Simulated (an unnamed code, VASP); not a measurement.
Two plane-wave programs on Tl

Contents of POSCAR:

```
Tl
1.0
    0.0000000000      2.4830220000      2.4830220000
    2.4830220000      0.0000000000      2.4830220000
    2.4830220000      2.4830220000      0.0000000000
Tl
1
Direct
    0.0000000000      0.0000000000      0.0000000000
```

The input INCAR.step1:

```
PREC = Accurate
ENCUT = 550
ISMEAR = -1
SIGMA = 0.1
LREAL = False
LASPH = True
NELM = 120
NBANDS = 12
GGA = PE
ALGO = Normal
EDIFF = 1E-5
LWAVE = True
LCHARG = False
GGA_COMPAT = False
```

The input INCAR.step2:

```
PREC = Accurate
ENCUT = 550
EDIFF = 1E-6
ISMEAR = -1
SIGMA = 0.1
LREAL = False
LASPH = True
NELM = 120
ALGO = Normal
ISIF = 2
LWAVE = False
LCHARG = False
METAGGA = R2SCAN
LMIXTAU = True
NBANDS = 12
ISTART = 1
GGA_COMPAT = False
```

Contents of KPOINTS:

```
regular mesh
0
Gamma
  6 6 6
```

Input for the unnamed code:

```yaml
crystal:
  lattice:
    - [0.0, 2.483022, 2.483022]
    - [2.483022, 0.0, 2.483022]
    - [2.483022, 2.483022, 0.0]
  atoms:
    - { symbol: Tl, position: [0.0, 0.0, 0.0] }
  symmetry: { tolerance: 0.0003 }
kpoints:
  mp_grid: { grid: [6, 6, 6], shift: [0, 0, 0] }
magnetization:
  spin_polarized: false
scf:
  occupations: { method: fermi_dirac }
hamiltonian:
  pseudopotentials: { kind: paw }
  xc: r2scan
basis:
  ecutwfc: 500
output:
  forces: true
  stress: true
  eigenvalues: true
```

Alike in both runs: task single point; functional r2SCAN; k mesh 6 × 6 × 6; no spin polarisation.

|  | VASP | unnamed code |
| --- | --- | --- |
| version | VASP 6.6.1 | unnamed code |
| potentials or method | VASP PAW PBE potentials, release 64 (Tl_d) | PAW plane waves |
| plane-wave cutoff (eV) | 550 | 500 |
| occupations | fermi-dirac, width 0.1 eV | fermi-dirac |
| valence electrons in the cell | 13 | 13 |

|  | VASP | unnamed code | unnamed code less VASP |
| --- | --- | --- | --- |
| gap on the k mesh at the Fermi level (eV) | none | none | - |
| pressure (GPa) | -0.6 | -0.5 | +0.03 |

VASP's potentials were made for PBE, not for r2SCAN. A gap of «none» marks a metal or a gap that the smearing closes.

The k mesh is coarse, so the values compare programs but aren't converged. Spin-orbit coupling is off throughout.
